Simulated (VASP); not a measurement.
# Mg (I4/mmm) in VASP: notebook

Mg is run at these levels: PBE; tasks: single point, relaxation of cell and atoms.

Everything below comes from runs of VASP 6.6.1. Logs are shortened: lines on timing, memory, paths and dates and some standing lists are left out, and cuts for length are marked.

## Step 1: The cell of the first run

Symmetry: I4/mmm, No. 139, tetragonal system. Conventional cell: a = 4.378 Å, b = 4.378 Å, c = 8.755 Å, α = 90.00°, β = 90.00°, γ = 90.00°. Mg (site symmetry 4/mmm) has 8 Mg at 3.10 Å within 4.1 Å. Within 4.1 Å of Mg (site symmetry -4m2) lie 8 Mg at 3.10 Å.

## Step 2: Single point, PBE (atoms taken out, then relaxed in part)

INCAR reads:

```
PREC = Accurate ; ENCUT = 520
EDIFF = 1E-6 ; ISMEAR = 0
SIGMA = 0.1 ; LREAL = False
LASPH = True ; NELM = 60
ALGO = Fast ; ISIF = 2
LWAVE = False ; LCHARG = False
GGA = PE ; NBANDS = 10
```

KPOINTS reads:

```
Automatic mesh
0
Gamma
  12 12 12
```

POSCAR reads:

```
Mg
1.0
   -2.1889495908      2.1889495908      4.3776629335
    2.1889495908     -2.1889495908      4.3776629335
    2.1889495908      2.1889495908     -4.3776629335
Mg
3
Direct
    0.5000000000      0.5000000000      0.0000000000
    0.2500000000      0.7500000000      0.5000000000
    0.7500000000      0.2500000000      0.5000000000
```

Potentials or basis: VASP PAW PBE potentials, release 64 (Mg).

Run with:

```sh
$ cat potpaw_PBE.64/Mg/POTCAR > POTCAR
$ mpirun -np 1 vasp_std > vasp.out
```

OUTCAR:

```text
PREC = Accurate
   ENCUT = 520
   EDIFF = 1E-6
   ISMEAR = 0
   LREAL = False
   LASPH = True
   NELM = 60
   ISIF = 2
   GGA = PE

 ion  position               nearest neighbor table
   1  0.500  0.500  0.000-   2 3.10   3 3.10   2 3.10   3 3.10   2 3.10   3 3.10   2 3.10   3 3.10

   2  0.250  0.750  0.500-   1 3.10   1 3.10   1 3.10   1 3.10   3 3.10   3 3.10   3 3.10   3 3.10

   3  0.750  0.250  0.500-   1 3.10   1 3.10   1 3.10   1 3.10   2 3.10   2 3.10   2 3.10   2 3.10

  LATTYP: Found a body centered tetragonal cell.
 ALAT       =     4.3778991816
 C/A-ratio  =     1.9998920724

  Lattice vectors:

 A1 = (  -2.1889495908,   2.1889495908,   4.3776629335)
 A2 = (   2.1889495908,  -2.1889495908,   4.3776629335)
 A3 = (   2.1889495908,   2.1889495908,  -4.3776629335)

Analysis of symmetry for initial positions (statically):
=====================================================================
 Subroutine PRICEL returns:
 Original cell was already a primitive cell.

 Routine SETGRP: Setting up the symmetry group for a
 body centered tetragonal supercell.

 Subroutine GETGRP returns: Found 16 space group operations
 (whereof 16 operations were pure point group operations)
 out of a pool of 16 trial point group operations.

The static configuration has the point symmetry D_4h.

Analysis of symmetry for dynamics (positions and initial velocities):
=====================================================================
 Subroutine PRICEL returns:
 Original cell was already a primitive cell.

 Routine SETGRP: Setting up the symmetry group for a
 body centered tetragonal supercell.

 Subroutine GETGRP returns: Found 16 space group operations
 (whereof 16 operations were pure point group operations)
 out of a pool of 16 trial point group operations.

The dynamic configuration has the point symmetry D_4h.

 Subroutine INISYM returns: Found 16 space group operations
 (whereof 16 operations are pure point group operations),
 and found     1 'primitive' translations

----------------------------------------------------------------------------------------

                                     Primitive cell

  volume of cell :      83.9023

  direct lattice vectors                    reciprocal lattice vectors
    -2.188949591  2.188949591  4.377662933     0.000000000  0.228420061  0.114216194
     2.188949591 -2.188949591  4.377662933     0.228420061  0.000000000  0.114216194
     2.188949591  2.188949591 -4.377662933     0.228420061  0.228420061  0.000000000

  length of vectors
     5.361616676  5.361616676  5.361616676     0.255384149  0.255384149  0.323034749

  position of ions in fractional coordinates (direct lattice)
     0.500000000  0.500000000  0.000000000
     0.250000000  0.750000000  0.500000000
     0.750000000  0.250000000  0.500000000

  ion indices of the primitive-cell ions
   primitive index   ion index
                 1           1
                 2           2
                 3           3

----------------------------------------------------------------------------------------

 KPOINTS: Automatic mesh

Automatic generation of k-mesh.
 Grid dimensions read from file:
 generate k-points for:   12   12   12

 Generating k-lattice:

  Cartesian coordinates                     Fractional coordinates (reciprocal lattice)
     0.000000000  0.019035005  0.009518016     0.083333333  0.000000000 -0.000000000
     0.019035005  0.000000000  0.009518016     0.000000000  0.083333333 -0.000000000
     0.019035005  0.019035005  0.000000000     0.000000000  0.000000000  0.083333333

  Length of vectors
     0.021282012  0.021282012  0.026919562

  Shift w.r.t. Gamma in fractional coordinates (k-lattice)
     0.000000000  0.000000000  0.000000000

 Subroutine IBZKPT returns following result:
 ===========================================

 Found    163 irreducible k-points:

 Following reciprocal coordinates:
            Coordinates               Weight
  0.000000  0.000000  0.000000      1.000000
  0.083333  0.000000 -0.000000      8.000000
  0.166667 -0.000000  0.000000      8.000000
  0.250000 -0.000000  0.000000      8.000000
  0.333333  0.000000 -0.000000      8.000000
  0.416667 -0.000000  0.000000      8.000000
[... 16 lines left out ...]
  0.500000  0.166667  0.000000     16.000000
 -0.416667  0.166667 -0.000000     16.000000
 [... further k-points ...]
   k-points           NKPTS =    163   k-points in BZ     NKDIM =    163   number of bands    NBANDS=     10
   number of dos      NEDOS =    301   number of ions     NIONS =      3
   total plane-waves  NPLWV =  64000
   dimension x,y,z NGX =    40 NGY =   40 NGZ =   40
   dimension x,y,z NGXF=    80 NGYF=   80 NGZF=   80
   ions per type =               3
   NGX,Y,Z   is equivalent  to a cutoff of  12.40, 12.40, 12.40 a.u.
   NGXF,Y,Z  is equivalent  to a cutoff of  24.81, 24.81, 24.81 a.u.
 SYSTEM =  unknown system
   PREC   = accura    normal or accurate (medium, high low for compatibility)
   ISTART =      0    job   : 0-new  1-cont  2-samecut
   ICHARG =      2    charge: 1-file 2-atom 10-const
   ISPIN  =      1    spin polarized calculation?
   LNONCOLLINEAR =      F non collinear calculations
   LSORBIT =      F    spin-orbit coupling
   LASPH  =      T    aspherical Exc in radial PAW
   ENCUT  =  520.0 eV  38.22 Ry    6.18 a.u.   9.97  9.97  9.97*2*pi/ulx,y,z
   NELM   =     60;   NELMIN=  2; NELMDL= -5     # of ELM steps
   EDIFF  = 0.1E-05   stopping-criterion for ELM
   LREAL  =      F    real-space projection
   EDIFFG = 0.1E-04   stopping-criterion for IOM
   NSW    =      0    number of steps for IOM
   IBRION =     -1    ionic relax: 0-MD 1-quasi-New 2-CG
   NFREE  =      0    steps in history (QN), initial steepest desc. (CG)
   ISIF   =      2    stress and relaxation
   ISYM   =      2    0-nonsym 1-usesym 2-fastsym
   POTIM  = 0.5000    time-step for ionic-motion
   TEBEG  =    0.0;   TEEND  =   0.0 temperature during run
   PSTRESS=    0.0 pullay stress
   NELECT =       6.0000    total number of electrons
   NUPDOWN=      -1.0000    fix difference up-down
   EMIN   =  10.00;   EMAX   =-10.00  energy-range for DOS
   EFERMI =   0.00;   METHOD = LEGACY
   ISMEAR =     0;   SIGMA  =   0.10  broadening in eV -4-tet -1-fermi 0-gaus
   EFERMI_NEDOS =   21; number of points for ismear=-14 and -15
   IALGO  =     68    algorithm
   IMIX   =      4    mixing-type and parameters
     AMIX     =   0.40;   BMIX     =  1.00
     AMIX_MAG =   1.60;   BMIX_MAG =  1.00
  volume/ion in A,a.u.               =      27.97       188.73
  Fermi-wavevector in a.u.,A,eV,Ry     =   0.679517  1.284102  6.282409  0.461744
  Thomas-Fermi vector in A             =   1.757738
   LORBIT       =      0    0 simple, 1 ext, 2 COOP (PROOUT), +10 PAW based schemes
   GGA     = PE    functional components
   LHFCALC =     F    Hartree Fock is set to
   AEXX    =    0.0000 exact exchange contribution
   IVDW    =     0    specifies the selected vdW correction
   LEPSILON=     F    determine dielectric tensor
   LRPA    =     F    only Hartree local field effects (RPA)
 non-spin polarized calculation
 RMM-DIIS sequential band-by-band and
 Gauss-broadening in eV      SIGMA  =   0.10
  energy-cutoff  :      520.00
  volume of cell :       83.90
 maximum number of plane-waves:      2328
   NGX = 19   NGY = 19   NGZ = 19

 number of electron       6.0000000 magnetization

 Free energy of the ion-electron system (eV)
  ---------------------------------------------------
  ext. energy  EPLUGINS =         0.00000000
  ---------------------------------------------------
  free energy    TOTEN  =        -3.67574796 eV

  energy without entropy =       -3.66888237  energy(sigma->0) =       -3.67231517

 E-fermi :   1.5015     XC(G=0):  -7.7941

 val. band max:        1.4920502807   @ k =   0.5000   0.1667   0.0833
 cond. band min:       1.5034993242   @ k =  -0.1667  -0.2500   0.0833
 fundamental gap:      0.0114490435
 Fermi energy:         1.5015152185

 k-point     1 :       0.0000    0.0000    0.0000
  band No.  band energies     occupation
      1      -4.6186      2.00000
      2       2.2107      0.00000
      3       3.6373      0.00000
      4       3.7111      0.00000
      5       3.7111      0.00000
      6       4.9088      0.00000
      7       4.9088      0.00000
      8       4.9870      0.00000
      9       5.1440      0.00000
     10       6.0378      0.00000

 k-point     2 :       0.0833    0.0000   -0.0000
  band No.  band energies     occupation
      1      -4.5520      2.00000
      2       1.9951      0.00000
      3       3.1442      0.00000
      4       3.7037      0.00000
      5       3.8557      0.00000
      6       4.1654      0.00000
      7       5.0227      0.00000
      8       5.3627      0.00000
      9       5.6449      0.00000
     10       6.5217      0.00000

 k-point     3 :       0.1667   -0.0000    0.0000
  band No.  band energies     occupation
      1      -4.3528      2.00000
      2       1.4495      1.53812
      3       2.2979      0.00000
      4       3.3376      0.00000
      5       3.7111      0.00000
      6       4.5793      0.00000
      7       5.3169      0.00000
      8       5.4286      0.00000
      9       6.3417      0.00000
     10       7.5017      0.00000

 k-point     4 :       0.2500   -0.0000    0.0000
  band No.  band energies     occupation
      1      -4.0228      2.00000
      2       0.5549      2.00000
      3       1.8224      0.00001
      4       2.7562      0.00000
      5       3.7780      0.00000
      6       5.1691      0.00000
      7       5.6369      0.00000
      8       5.6797      0.00000
      9       7.0021      0.00000
     10       7.1191      0.00000

 k-point     5 :       0.3333    0.0000   -0.0000
  band No.  band energies     occupation
      1      -3.5666      2.00000
      2      -0.4316      2.00000
      3       1.6109      0.12175
      4       2.2970      0.00000
      5       3.9251      0.00000
      6       5.4118      0.00000
      7       5.5825      0.00000
      8       6.4019      0.00000
      9       7.1388      0.00000
     10       7.3844      0.00000

 k-point     6 :       0.4167   -0.0000    0.0000
  band No.  band energies     occupation
      1      -2.9997      2.00000
      2      -1.3399      2.00000
      3       1.5415      0.57174
      4       1.9762      0.00000
      5       4.1402      0.00000
      6       5.1982      0.00000
      7       5.6002      0.00000
      8       6.7275      0.00000
      9       7.7702      0.00000
     10       7.8729      0.00000
[... 183 lines left out ...]
 k-point    21 :       0.3333    0.1667    0.0000
  band No.  band energies     occupation
      1      -3.1055      2.00000
      2      -0.5880      2.00000
      3       0.8618      2.00000
      4       2.0415      0.00000
      5       3.2798      0.00000
      6       4.4944      0.00000
      7       6.0019      0.00000
      8       7.0402      0.00000
      9       8.2428      0.00000
     10       8.3837      0.00000

 k-point    22 :       0.4167    0.1667    0.0000
  band No.  band energies     occupation
      1      -2.5145      2.00000
      2      -1.4169      2.00000
      3       0.8699      2.00000
      4       2.2844      0.00000
      5       2.9558      0.00000
      6       4.0823      0.00000
      7       6.8053      0.00000
      8       7.0244      0.00000
      9       7.3858      0.00000
     10       8.8892      0.00000

 k-point    23 :       0.5000    0.1667    0.0000
  band No.  band energies     occupation
      1      -2.3910      2.00000
      2      -1.5649      2.00000
      3       1.0225      2.00000
      4       2.5797      0.00000
      5       2.7429      0.00000
      6       3.7809      0.00000
      7       6.0948      0.00000
      8       7.3519      0.00000
      9       7.7726      0.00000
     10       8.4676      0.00000

 k-point    24 :      -0.4167    0.1667   -0.0000
  band No.  band energies     occupation
      1      -2.9803      2.00000
      2      -0.7765      2.00000
      3       1.3084      1.99369
      4       2.5601      0.00000
      5       2.8852      0.00000
      6       3.7209      0.00000
      7       5.2537      0.00000
      8       6.7194      0.00000
      9       8.0489      0.00000
     10       8.6351      0.00000

 [... further k-points ...]

------------------------ aborting loop because EDIFF is reached ----------------------------------------

  FORCE on cell =-STRESS in cart. coord.  units (eV):
  Direction    XX          YY          ZZ          XY          YZ          ZX
  --------------------------------------------------------------------------------------
  -------------------------------------------------------------------------------------
  Total       -0.0355039     -0.0355039     -0.0405242      0.0000000      0.0000000      0.0000000
  in kB       -0.6779745     -0.6779745     -0.7738404      0.0000000      0.0000000      0.0000000
  external PRESSURE =      -0.7099298 kB  Pullay stress =       0.0000000 kB

 VOLUME and BASIS-vectors are now :
 -----------------------------------------------------------------------------
  energy-cutoff  :      520.00
  volume of cell :       83.90
      direct lattice vectors                 reciprocal lattice vectors
    -2.188949591  2.188949591  4.377662933     0.000000000  0.228420061  0.114216194
     2.188949591 -2.188949591  4.377662933     0.228420061  0.000000000  0.114216194
     2.188949591  2.188949591 -4.377662933     0.228420061  0.228420061  0.000000000

 POSITION                                       TOTAL-FORCE (eV/Angst)
 -----------------------------------------------------------------------------------
      0.00000      0.00000      4.37766         0.000000     -0.000000      0.000000
      2.18895      0.00000      2.18883        -0.000000     -0.000000      0.000000
      0.00000      2.18895      2.18883         0.000000      0.000000     -0.000000
 -----------------------------------------------------------------------------------
    total drift:                                0.000000      0.000000     -0.000000

  FREE ENERGIE OF THE ION-ELECTRON SYSTEM (eV)
  ---------------------------------------------------
  free  energy   TOTEN  =        -3.6757479611 eV

  energy  without entropy=       -3.6688823714  energy(sigma->0) =       -3.67231517
```

It took 65 s on 1 thread of Intel Xeon Platinum 8559C (Emerald Rapids), shared host; peak memory 0.31 GiB.

What came out:

```yaml
Free_energy: -3.6757 eV
Pressure: -0.1 GPa
Band_gap_on_the_k_mesh: zero (bands 3 and 4 overlap by 3.56 eV)
```

Levels at points of the mesh, in eV from the Fermi level:
```
           k point  band 1  band 2  band 3  band 4  band 5  band 6  band 7  band 8
(0.00, 0.00, 0.00)   -6.12    0.71    2.14    2.21    2.21    3.41    3.41    3.49
(0.50, 0.00, 0.00)   -4.03   -3.43    0.04    0.34    2.79    3.46    4.20    5.14
(0.50, 0.50, 0.00)   -2.50   -2.27   -1.09   -0.63   -0.12    1.07    4.44    5.06
(0.50, 0.50, 0.50)   -4.64   -3.67    0.99    0.99    2.03    2.37    7.46    7.46
```

Caveat: the cell differs from its parent crystal (atoms taken out, then relaxed in part).

## Step 3: Relaxation of cell and atoms, PBE (atoms taken out)

INCAR reads:

```
SYSTEM = Mg
  PREC = Accurate
  ENCUT = 600
  EDIFF = 1E-6
  ISMEAR = 0
  SIGMA = 0.1
  LREAL = .False.
  LASPH = .True.
  NELM = 100
  ALGO = Fast
  ISIF = 3
  LWAVE = .False.
  LCHARG = .False.
  GGA = PE
  IBRION = 2
  NSW = 90
  EDIFFG = -0.025
```

KPOINTS reads:

```
regular mesh
0
Gamma
  12 12 12
  0 0 0
```

POSCAR reads:

```
Mg
1.0
   -2.2244813400      2.2244813400      4.2379768352
    2.2244813400     -2.2244813400      4.2379768352
    2.2244813400      2.2244813400     -4.2379768352
Mg
3
Direct
    0.5000000000      0.5000000000      0.0000000000
    0.2500000000      0.7500000000      0.5000000000
    0.7500000000      0.2500000000      0.5000000000
```

Potentials or basis: VASP PAW PBE potentials, release 64 (Mg).

Run with:

```sh
$ cat potpaw_PBE.64/Mg/POTCAR > POTCAR
$ mpirun -np 1 vasp_std > vasp.out
```

OUTCAR:

```text
SYSTEM = Mg
   PREC = Accurate
   ENCUT = 600
   EDIFF = 1E-6
   ISMEAR = 0
   LREAL = .False.
   LASPH = .True.
   NELM = 100
   ISIF = 3
   GGA = PE
   IBRION = 2
   NSW = 90
   EDIFFG = -0.025

 ion  position               nearest neighbor table
   1  0.500  0.500  0.000-   2 3.07   3 3.07   2 3.07   3 3.07   2 3.07   3 3.07   2 3.07   3 3.07

   2  0.250  0.750  0.500-   1 3.07   1 3.07   1 3.07   1 3.07   3 3.15   3 3.15   3 3.15   3 3.15

   3  0.750  0.250  0.500-   1 3.07   1 3.07   1 3.07   1 3.07   2 3.15   2 3.15   2 3.15   2 3.15

  LATTYP: Found a body centered tetragonal cell.
 ALAT       =     4.4489626800
 C/A-ratio  =     1.9051527918

  Lattice vectors:

 A1 = (  -2.2244813400,   2.2244813400,   4.2379768352)
 A2 = (   2.2244813400,  -2.2244813400,   4.2379768352)
[... 304 lines left out ...]
 cond. band min:       1.5387515725   @ k =  -0.4167   0.0833  -0.0000
 fundamental gap:      0.0306998347
 Fermi energy:         1.5111555408

 k-point     1 :       0.0000    0.0000    0.0000
  band No.  band energies     occupation
      1      -4.6167      2.00000
      2       2.2455      0.00000
      3       3.6832      0.00000
      4       3.7194      0.00000
      5       3.7194      0.00000
      6       4.9102      0.00000
      7       4.9104      0.00000
[... 221 lines left out ...]
 k-point    24 :      -0.4167    0.1667   -0.0000
  band No.  band energies     occupation
      1      -2.9787      2.00000
      2      -0.7687      2.00000
      3       1.3205      1.99300
      4       2.5819      0.00000
      5       2.8891      0.00000
      6       3.7320      0.00000
      7       5.2679      0.00000

 [... further k-points ...]

------------------------ aborting loop because EDIFF is reached ----------------------------------------

  FORCE on cell =-STRESS in cart. coord.  units (eV):
  Direction    XX          YY          ZZ          XY          YZ          ZX
  --------------------------------------------------------------------------------------
  -------------------------------------------------------------------------------------
  Total       -0.0137252     -0.0137252      0.0107338      0.0000000      0.0000000      0.0000000
  in kB       -0.2626862     -0.2626862      0.2054328      0.0000000      0.0000000      0.0000000
  external PRESSURE =      -0.1066466 kB  Pullay stress =       0.0000000 kB
[... 18 lines left out ...]
  FREE ENERGIE OF THE ION-ELECTRON SYSTEM (eV)
  ---------------------------------------------------
  free  energy   TOTEN  =        -3.6758909061 eV

  energy  without entropy=       -3.6691046667  energy(sigma->0) =       -3.67249779

 reached required accuracy - stopping structural energy minimisation
```

OSZICAR:

```text
N       E                     dE             d eps       ncg     rms          rms(c)
DAV:   1     0.365229488781E+01    0.36523E+01   -0.20378E+03  2282   0.673E+02
DAV:   2    -0.360590491635E+01   -0.72582E+01   -0.70180E+01  3066   0.440E+01
[... 24 lines left out ...]
DAV:   1    -0.367734539563E+01   -0.37195E-02   -0.96739E-02  3052   0.147E+00    0.114E-01
RMM:   2    -0.367628144764E+01    0.10639E-02   -0.27274E-03  2282   0.367E-01    0.599E-02
RMM:   3    -0.367588014869E+01    0.40130E-03   -0.12819E-03  2282   0.183E-01    0.738E-03
RMM:   4    -0.367588897788E+01   -0.88292E-05   -0.87167E-05  2282   0.756E-02    0.373E-03
RMM:   5    -0.367589075381E+01   -0.17759E-05   -0.14293E-05  2273   0.307E-02    0.112E-03
RMM:   6    -0.367589090610E+01   -0.15229E-06   -0.22910E-06  1891   0.130E-02
   4 F= -.36758909E+01 E0= -.36724978E+01  d E =-.535876E-02
```

Wall time 2.5 min (1 thread of Intel Xeon Platinum 8559C (Emerald Rapids), shared host); peak memory 0.35 GiB.

Results:

| Quantity | Value |
| --- | --- |
| Free energy | -3.6759 eV |
| Relaxed volume | 27.90 Å³/atom |
| Relaxed cell | a = 5.352 Å, b = 5.352 Å, c = 5.352 Å, α = 131.69°, β = 131.69°, γ = 70.71° |
| Space group after relaxing (to 0.1 Å) | I4/mmm (No. 139) |
| Energy gained by relaxing | 1.8 meV/atom |
| Ionic steps | 4 |
| Pressure after relaxing | 0.0 GPa |
| Band gap on the k mesh | zero (bands 3 and 4 overlap by 3.60 eV) |

The path:
```tsv
step	energy change (eV)	largest force (eV/Å)	pressure (GPa)	volume (Å³)
1	0.0000	0.0000	-0.01	83.88
2	-0.0008	0.0000	-0.01	83.87
3	-0.0031	0.0000	-0.01	83.83
4	-0.0054	0.0000	-0.01	83.71
```

Final structure:
```cif
data_structure
_symmetry_space_group_name_H-M 'P 1'
_symmetry_Int_Tables_number 1
_cell_length_a 5.3515
_cell_length_b 5.3515
_cell_length_c 5.3515
_cell_angle_alpha 131.693
_cell_angle_beta 131.693
_cell_angle_gamma 70.715
_cell_volume 83.71
loop_
_atom_site_label
_atom_site_type_symbol
_atom_site_fract_x
_atom_site_fract_y
_atom_site_fract_z
_atom_site_occupancy
Mg1 Mg 0.50000 0.50000 0.00000 1
Mg2 Mg 0.25000 0.75000 0.50000 1
Mg3 Mg 0.75000 0.25000 0.50000 1
```

Caveat: the cell differs from its parent crystal (atoms taken out).

The gap in the log of VASP goes by the Fermi energy; the results here count the filled bands.